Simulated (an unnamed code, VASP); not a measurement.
# One calculation of Ge, two programs

Contents of POSCAR:

```
Ge
1.0
    3.9975858431      0.0000000000      0.0000000000
   -1.9987929216      3.4620108940      0.0000000000
    0.0000000000      0.0000000000      6.5993779500
Ge
4
Direct
    0.3333333333      0.6666666667      0.9370987500
    0.6666666667      0.3333333333      0.4370987500
    0.3333333333      0.6666666667      0.5629012500
    0.6666666667      0.3333333333      0.0629012500
```

File INCAR.step1:

```
ALGO = Normal ; EDIFF = 1E-5
ENCUT = 520 ; GGA = PE
ISIF = 2 ; ISMEAR = -1
LASPH = True ; LCHARG = False
LREAL = False ; LWAVE = True
NBANDS = 36 ; NELM = 60
PREC = Accurate ; SIGMA = 0.05
```

The input INCAR.step2:

```
AEXX = 0.25 ; ALGO = Normal
EDIFF = 1E-6 ; ENCUT = 520
GGA = PE ; HFSCREEN = 0.3
ISIF = 2 ; ISMEAR = -1
ISTART = 1 ; LASPH = True
LCHARG = False ; LHFCALC = True
LREAL = False ; LWAVE = False
NBANDS = 36 ; NELM = 60
PREC = Accurate ; PRECFOCK = Normal
SIGMA = 0.05
```

File KPOINTS:

```
k-points
0
Gamma
  4 4 2
```

input

```
crystal:
  lattice:
    - [3.9975858431, 0.0, 0.0]
    - [-1.9987929216, 3.462010894, 0.0]
    - [0.0, 0.0, 6.59937795]
  atoms:
    - { symbol: Ge, position: [0.3333333333, 0.6666666667, 0.93709875] }
    - { symbol: Ge, position: [0.6666666667, 0.3333333333, 0.43709875] }
    - { symbol: Ge, position: [0.3333333333, 0.6666666667, 0.56290125] }
    - { symbol: Ge, position: [0.6666666667, 0.3333333333, 0.06290125] }
hamiltonian:
  xc: { exchange: pbe, correlation: pbe, exx: { coeff: 0.25, omega: 0.3 } }
  pseudopotentials: { kind: paw }
kpoints:
  mp_grid: { grid: [4, 4, 2] }
  band_path:
    path:
      - [[0.0, 0.0, 0.0], [0.5, 0.0, 0.0], [0.3333333333, 0.3333333333, 0.0], [0.0, 0.0, 0.0], [0.0, 0.0, 0.5], [0.5, 0.0, 0.5], [0.3333333333, 0.3333333333, 0.5], [0.0, 0.0, 0.5]]
      - [[0.5, 0.0, 0.5], [0.5, 0.0, 0.0]]
      - [[0.3333333333, 0.3333333333, 0.0], [0.3333333333, 0.3333333333, 0.5]]
    npoints: 4
scf:
  occupations: { method: fermi_dirac, width: 0.05 }
  n_extra_bands: 10
output:
  forces: true
  stress: true
  eigenvalues: true
  fatbands: false
```

Alike in both runs: functional PBE-based screened hybrid with a share of 0.25 of exact exchange and HFSCREEN = 0.3; k mesh 4 × 4 × 2; occupations fermi-dirac, width 0.05 eV; no spin polarisation.

|  | VASP | unnamed code |
| --- | --- | --- |
| version | VASP 6.6.1 | unnamed code |
| potentials or method | VASP PAW PBE potentials, release 64 (Ge_d) | unnamed-code PAW |
| plane-wave cutoff (eV) | 520 | 420 |
| valence electrons in the cell | 56 | 56 |
| task | single point | band structure |

The unnamed code gave:

```
gap on the k mesh at the Fermi level (eV)                     : 0.28
least direct gap on the mesh (eV)                             : 0.28
pressure (GPa)                                                : 0.7
traceless stress, the component that is largest in VASP (GPa) : -1.19
rms of the force components (eV/Å)                            : 0.011
```

What did VASP give for the same quantities?

gap on the k mesh at the Fermi level (eV): 0.29; least direct gap on the mesh (eV): 0.29; pressure (GPa): 0.7; traceless stress, the component that is largest in VASP (GPa): -1.17; rms of the force components (eV/Å): 0.011.

VASP's potentials were made for PBE, not for PBE-based screened hybrid. Atom by atom the forces differ by 0.000 eV/Å (rms over components). The functional is the same, so the differences come from potentials, cutoffs and numerics.

The k mesh is coarse, so the values compare programs but aren't converged.

Time and hardware:

- unnamed code: 27 s of wall time on 1 NVIDIA H100 GPU, with 2 threads of an AMD EPYC 7R13 (Zen 3).

Each time is that of a single run on a shared host, so it is rough. A run may also have computed things that aren't shown. The unnamed code was a development build.
